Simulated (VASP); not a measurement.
# CdP2C (P-4m2) in VASP: single point with r2SCAN

Aim: the single point of CdP2C with r2SCAN.

Program: VASP 6.6.1. These are calculated values, not measurements. Logs are shortened: lines on timing, memory, paths and dates and some standing lists are left out, and cuts for length are marked.

**1. The cell of the first run**

The structure is tetragonal, space group P-4m2 (No. 115). Conventional cell: a = 3.237 Å, b = 3.237 Å, c = 5.850 Å, α = 90.00°, β = 90.00°, γ = 90.00°. Within 3.3 Å of Cd (site symmetry -4m2) lie 4 P at 2.50 Å and 4 Cd at 3.24 Å. P (site symmetry 2mm) has 2 C at 1.91 Å and 2 Cd at 2.50 Å within 2.6 Å. Within 2.5 Å of C (site symmetry -4m2) lie 4 P at 1.91 Å.

**2. Single point, r2SCAN (15.33 Å³/atom)**

POSCAR

```
CdP2C
1.0
    3.2373795085      0.0000000000      0.0000000000
    0.0000000000      3.2373795085      0.0000000000
    0.0000000000      0.0000000000      5.8499279559
Cd P C
1 2 1
Direct
    0.0000000000      0.0000000000      0.0000000000
    0.0000000000      0.5000000000      0.3265445503
    0.5000000000      0.0000000000      0.6734554497
    0.5000000000      0.5000000000      0.5000000000
```

INCAR.step1

```
SYSTEM = CdP2C
  PREC = Accurate
  ENCUT = 770
  ISMEAR = -1
  SIGMA = 0.02
  LREAL = .False.
  LASPH = .True.
  NELM = 120
  NBANDS = 25
  GGA = PE
  ALGO = Normal
  EDIFF = 1E-5
  LWAVE = .True.
  LCHARG = .False.
  GGA_COMPAT = .False.
```

INCAR.step2

```
SYSTEM = CdP2C
  PREC = Accurate
  ENCUT = 770
  EDIFF = 1E-6
  ISMEAR = -1
  SIGMA = 0.02
  LREAL = .False.
  LASPH = .True.
  NELM = 120
  ALGO = Normal
  ISIF = 2
  LWAVE = .False.
  LCHARG = .True.
  METAGGA = R2SCAN
  LMIXTAU = .True.
  LELF = .True.
  LVHAR = .True.
  NBANDS = 25
  ISTART = 1
  GGA_COMPAT = .False.
```

KPOINTS

```
regular mesh
0
Gamma
  6 6 4
  0 0 0
```

Potentials or basis: VASP PAW PBE potentials, release 64 (Cd_sv_GW, P, C).

Run with:

```sh
$ cat potpaw_PBE.64/Cd_sv_GW/POTCAR potpaw_PBE.64/P/POTCAR potpaw_PBE.64/C/POTCAR > POTCAR
$ cp INCAR.step1 INCAR
$ mpirun -np 1 vasp_std > vasp.out
$ cp INCAR.step2 INCAR
$ mpirun -np 1 vasp_std > vasp.out
```

OUTCAR:

```text
SYSTEM = CdP2C
   PREC = Accurate
   ENCUT = 770
   EDIFF = 1E-6
   ISMEAR = -1
   LREAL = .False.
   LASPH = .True.
   NELM = 120
   ISIF = 2
   METAGGA = R2SCAN
   ISTART = 1

 ion  position               nearest neighbor table
   1  0.000  0.000  0.000-   2 2.50   3 2.50   2 2.50   3 2.50
   2  0.000  0.500  0.327-   4 1.91   4 1.91   1 2.50   1 2.50
   3  0.500  0.000  0.673-   4 1.91   4 1.91   1 2.50   1 2.50
   4  0.500  0.500  0.500-   2 1.91   3 1.91   3 1.91   2 1.91

  LATTYP: Found a simple tetragonal cell.
 ALAT       =     3.2373795085
 C/A-ratio  =     1.8069948057

  Lattice vectors:

 A1 = (   3.2373795085,   0.0000000000,   0.0000000000)
 A2 = (   0.0000000000,   3.2373795085,   0.0000000000)
 A3 = (   0.0000000000,   0.0000000000,   5.8499279559)

Analysis of symmetry for initial positions (statically):
=====================================================================
 Subroutine PRICEL returns:
 Original cell was already a primitive cell.

 Routine SETGRP: Setting up the symmetry group for a
 simple tetragonal supercell.

 Subroutine GETGRP returns: Found  8 space group operations
 (whereof  8 operations were pure point group operations)
 out of a pool of 16 trial point group operations.

The static configuration has the point symmetry D_2d.

Analysis of symmetry for dynamics (positions and initial velocities):
=====================================================================
 Subroutine PRICEL returns:
 Original cell was already a primitive cell.

 Routine SETGRP: Setting up the symmetry group for a
 simple tetragonal supercell.

 Subroutine GETGRP returns: Found  8 space group operations
 (whereof  8 operations were pure point group operations)
 out of a pool of 16 trial point group operations.

The dynamic configuration has the point symmetry D_2d.

 Subroutine INISYM returns: Found  8 space group operations
 (whereof  8 operations are pure point group operations),
 and found     1 'primitive' translations

----------------------------------------------------------------------------------------

                                     Primitive cell

  volume of cell :      61.3109

  direct lattice vectors                    reciprocal lattice vectors
     3.237379509  0.000000000  0.000000000     0.308891805  0.000000000  0.000000000
     0.000000000  3.237379509  0.000000000     0.000000000  0.308891805  0.000000000
     0.000000000  0.000000000  5.849927956     0.000000000  0.000000000  0.170942276

  length of vectors
     3.237379509  3.237379509  5.849927956     0.308891805  0.308891805  0.170942276

  position of ions in fractional coordinates (direct lattice)
     0.000000000  0.000000000  0.000000000
     0.000000000  0.500000000  0.326544550
     0.500000000  0.000000000  0.673455450
     0.500000000  0.500000000  0.500000000

  ion indices of the primitive-cell ions
   primitive index   ion index
                 1           1
                 2           2
                 3           3
                 4           4

----------------------------------------------------------------------------------------

 KPOINTS: regular mesh

Automatic generation of k-mesh.
 Grid dimensions read from file:
 generate k-points for:    6    6    4

 Generating k-lattice:

  Cartesian coordinates                     Fractional coordinates (reciprocal lattice)
     0.051481968  0.000000000  0.000000000     0.166666667  0.000000000  0.000000000
     0.000000000  0.051481968  0.000000000     0.000000000  0.166666667  0.000000000
     0.000000000  0.000000000  0.042735569     0.000000000  0.000000000  0.250000000

  Length of vectors
     0.051481968  0.051481968  0.042735569

  Shift w.r.t. Gamma in fractional coordinates (k-lattice)
     0.000000000  0.000000000  0.000000000

 Subroutine IBZKPT returns following result:
 ===========================================

 Found     30 irreducible k-points:

 Following reciprocal coordinates:
            Coordinates               Weight
  0.000000  0.000000  0.000000      1.000000
  0.166667  0.000000  0.000000      4.000000
  0.333333  0.000000  0.000000      4.000000
  0.500000  0.000000  0.000000      2.000000
  0.166667  0.166667  0.000000      4.000000
  0.333333  0.166667  0.000000      8.000000
[... 16 lines left out ...]
  0.333333  0.000000  0.500000      4.000000
  0.500000  0.000000  0.500000      2.000000
 [... further k-points ...]
   k-points           NKPTS =     30   k-points in BZ     NKDIM =     30   number of bands    NBANDS=     25
   number of dos      NEDOS =    301   number of ions     NIONS =      4
   total plane-waves  NPLWV =  48600
   dimension x,y,z NGX =    30 NGY =   30 NGZ =   54
   dimension x,y,z NGXF=    60 NGYF=   60 NGZF=  108
   ions per type =               1   2   1
   NGX,Y,Z   is equivalent  to a cutoff of  15.41, 15.41, 15.35 a.u.
   NGXF,Y,Z  is equivalent  to a cutoff of  30.81, 30.81, 30.69 a.u.
 SYSTEM =  CdP2C
   PREC   = accura    normal or accurate (medium, high low for compatibility)
   ISTART =      1    job   : 0-new  1-cont  2-samecut
   ICHARG =      0    charge: 1-file 2-atom 10-const
   ISPIN  =      1    spin polarized calculation?
   LNONCOLLINEAR =      F non collinear calculations
   LSORBIT =      F    spin-orbit coupling
   LASPH  =      T    aspherical Exc in radial PAW
   ENCUT  =  770.0 eV  56.59 Ry    7.52 a.u.   7.32  7.32 13.24*2*pi/ulx,y,z
   NELM   =    120;   NELMIN=  2; NELMDL=  0     # of ELM steps
   EDIFF  = 0.1E-05   stopping-criterion for ELM
   LREAL  =      F    real-space projection
   EDIFFG = 0.1E-04   stopping-criterion for IOM
   NSW    =      0    number of steps for IOM
   IBRION =     -1    ionic relax: 0-MD 1-quasi-New 2-CG
   NFREE  =      0    steps in history (QN), initial steepest desc. (CG)
   ISIF   =      2    stress and relaxation
   ISYM   =      2    0-nonsym 1-usesym 2-fastsym
   POTIM  = 0.5000    time-step for ionic-motion
   TEBEG  =    0.0;   TEEND  =   0.0 temperature during run
   PSTRESS=    0.0 pullay stress
   NELECT =      34.0000    total number of electrons
   NUPDOWN=      -1.0000    fix difference up-down
   EMIN   =  10.00;   EMAX   =-10.00  energy-range for DOS
   EFERMI =   0.00;   METHOD = LEGACY
   ISMEAR =    -1;   SIGMA  =   0.02  broadening in eV -4-tet -1-fermi 0-gaus
   EFERMI_NEDOS =   21; number of points for ismear=-14 and -15
   IALGO  =     38    algorithm
   IMIX   =      4    mixing-type and parameters
     AMIX     =   0.40;   BMIX     =  1.00
     AMIX_MAG =   1.60;   BMIX_MAG =  1.00
  volume/ion in A,a.u.               =      15.33       103.44
  Fermi-wavevector in a.u.,A,eV,Ry     =   1.344999  2.541679 24.613235  1.809022
  Thomas-Fermi vector in A             =   2.472947
   LORBIT       =      0    0 simple, 1 ext, 2 COOP (PROOUT), +10 PAW based schemes
   METAGGA = R2SCAN    functional components
   LHFCALC =     F    Hartree Fock is set to
   AEXX    =    0.0000 exact exchange contribution
   IVDW    =     0    specifies the selected vdW correction
   LEPSILON=     F    determine dielectric tensor
   LRPA    =     F    only Hartree local field effects (RPA)
 non-spin polarized calculation
  energy-cutoff  :      770.00
  volume of cell :       61.31
 maximum number of plane-waves:      3004
 NGX is ok and might be reduce to    30

 number of electron      34.0000003 magnetization

 Free energy of the ion-electron system (eV)
  ---------------------------------------------------
  ext. energy  EPLUGINS =         0.00000000
  ---------------------------------------------------
  free energy    TOTEN  =       -45.31072762 eV

  energy without entropy =      -45.30899323  energy(sigma->0) =      -45.30986042

 E-fermi :   8.3326     XC(G=0): -11.5791

 val. band max:        8.3293722285   @ k =   0.5000   0.0000   0.2500
 cond. band min:       8.3350236409   @ k =   0.5000   0.1667   0.5000
 fundamental gap:      0.0056514125
 Fermi energy:         8.3325612985

 k-point     1 :       0.0000    0.0000    0.0000
  band No.  band energies     occupation
      1     -98.6224      2.00000
      2     -58.7784      2.00000
      3     -58.7784      2.00000
      4     -58.7170      2.00000
      5     -10.0989      2.00000
      6      -4.7650      2.00000
[... 17 lines left out ...]
     24      16.5697      0.00000
     25      17.9367      0.00000

 k-point     2 :       0.1667    0.0000    0.0000
  band No.  band energies     occupation
      1     -98.6223      2.00000
      2     -58.7815      2.00000
      3     -58.7781      2.00000
      4     -58.7167      2.00000
      5      -9.7988      2.00000
      6      -4.6998      2.00000
[... 17 lines left out ...]
     24      17.0110      0.00000
     25      17.6565      0.00000

 k-point     3 :       0.3333    0.0000    0.0000
  band No.  band energies     occupation
      1     -98.6220      2.00000
      2     -58.7877      2.00000
      3     -58.7777      2.00000
      4     -58.7162      2.00000
      5      -8.9943      2.00000
      6      -4.9136      2.00000
[... 17 lines left out ...]
     24      16.8208      0.00000
     25      17.2247      0.00000

 k-point     4 :       0.5000    0.0000    0.0000
  band No.  band energies     occupation
      1     -98.6219      2.00000
      2     -58.7908      2.00000
      3     -58.7775      2.00000
      4     -58.7160      2.00000
      5      -8.3446      2.00000
      6      -5.5373      2.00000
[... 17 lines left out ...]
     24      15.8293      0.00000
     25      17.2817      0.00000
[... 477 lines left out ...]
 k-point    22 :       0.1667    0.0000    0.5000
  band No.  band energies     occupation
      1     -98.6223      2.00000
      2     -58.7815      2.00000
      3     -58.7781      2.00000
      4     -58.7168      2.00000
      5      -9.7233      2.00000
      6      -5.2032      2.00000
[... 17 lines left out ...]
     24      15.4092      0.00000
     25      16.9667      0.00000

 k-point    23 :       0.3333    0.0000    0.5000
  band No.  band energies     occupation
      1     -98.6220      2.00000
      2     -58.7877      2.00000
      3     -58.7777      2.00000
      4     -58.7162      2.00000
      5      -8.9552      2.00000
      6      -5.0224      2.00000
[... 17 lines left out ...]
     24      16.1535      0.00000
     25      16.2865      0.00000

 k-point    24 :       0.5000    0.0000    0.5000
  band No.  band energies     occupation
      1     -98.6219      2.00000
      2     -58.7908      2.00000
      3     -58.7775      2.00000
      4     -58.7159      2.00000
      5      -8.3588      2.00000
      6      -5.3913      2.00000
[... 17 lines left out ...]
     24      15.8082      0.00000
     25      18.0633      0.00000

 [... further k-points ...]

------------------------ aborting loop because EDIFF is reached ----------------------------------------

  FORCE on cell =-STRESS in cart. coord.  units (eV):
  Direction    XX          YY          ZZ          XY          YZ          ZX
  --------------------------------------------------------------------------------------
  -------------------------------------------------------------------------------------
  Total        2.3340624      2.3340624      2.7994447      0.0000000      0.0000000     -0.0000000
  in kB       60.9937459     60.9937459     73.1551218      0.0000000      0.0000000     -0.0000000
  external PRESSURE =      65.0475379 kB  Pullay stress =       0.0000000 kB

 VOLUME and BASIS-vectors are now :
 -----------------------------------------------------------------------------
  energy-cutoff  :      770.00
  volume of cell :       61.31
      direct lattice vectors                 reciprocal lattice vectors
     3.237379509  0.000000000  0.000000000     0.308891805  0.000000000  0.000000000
     0.000000000  3.237379509  0.000000000     0.000000000  0.308891805  0.000000000
     0.000000000  0.000000000  5.849927956     0.000000000  0.000000000  0.170942276

 POSITION                                       TOTAL-FORCE (eV/Angst)
 -----------------------------------------------------------------------------------
      0.00000      0.00000      0.00000         0.000000     -0.000000      0.000000
      0.00000      1.61869      1.91026         0.000000     -0.000000      0.118352
      1.61869      0.00000      3.93967         0.000000     -0.000000     -0.118352
      1.61869      1.61869      2.92496         0.000000      0.000000      0.000000
 -----------------------------------------------------------------------------------
    total drift:                                0.000000     -0.000000     -0.000000

  FREE ENERGIE OF THE ION-ELECTRON SYSTEM (eV)
  ---------------------------------------------------
  free  energy   TOTEN  =       -45.3107276171 eV

  energy  without entropy=      -45.3089932261  energy(sigma->0) =      -45.30986042
```

Wall time 2.5 min (1 thread of Intel Xeon Platinum 8559C (Emerald Rapids), shared host); peak memory 0.3 GiB.

What came out:

```
Free energy            : -45.3107 eV
Pressure               : 6.5 GPa
Largest force          : 0.118 eV/Å
Band gap on the k mesh : zero (bands 17 and 18 overlap by 0.23 eV)
```

Forces on the atoms (eV/Å):
```
Cd   0.000  0.000  0.000
P    0.000  0.000  0.118
P    0.000  0.000 -0.118
C    0.000  0.000  0.000
```

Stress tensor (GPa, compression positive):
```
6.10 0.00 0.00
0.00 6.10 0.00
0.00 0.00 7.32
```

Levels at points of the mesh, in eV from the Fermi level:
| k point | band 13 | band 14 | band 15 | band 16 | band 17 | band 18 | band 19 | band 20 | band 21 | band 22 |
| --- | --- | --- | --- | --- | --- | --- | --- | --- | --- | --- |
| (0.00, 0.00, 0.00) | -6.63 | -6.63 | -2.75 | -1.53 | -0.40 | 0.70 | 0.70 | 2.50 | 3.73 | 3.73 |
| (0.50, 0.00, 0.00) | -7.08 | -5.83 | -5.54 | -5.42 | 0.17 | 0.43 | 2.32 | 2.98 | 4.36 | 5.70 |
| (0.50, 0.50, 0.00) | -7.48 | -5.98 | -4.67 | -4.67 | -3.58 | 0.88 | 0.88 | 1.07 | 1.18 | 5.99 |
| (0.00, 0.00, 0.50) | -6.51 | -6.51 | -6.00 | -0.83 | -0.48 | -0.06 | -0.06 | 3.78 | 5.24 | 5.24 |
| (0.50, 0.00, 0.50) | -7.67 | -5.84 | -3.70 | -3.41 | -0.88 | 0.31 | 1.19 | 1.34 | 4.38 | 4.45 |
| (0.50, 0.50, 0.50) | -7.34 | -6.18 | -5.31 | -5.31 | -4.11 | 2.11 | 3.56 | 3.56 | 3.83 | 4.44 |

Caveat: the cell stands under pressure; semilocal functionals underestimate gaps, and a narrow one can read as zero; the PAW data sets were made with another functional, which shifts forces and pressure a little.
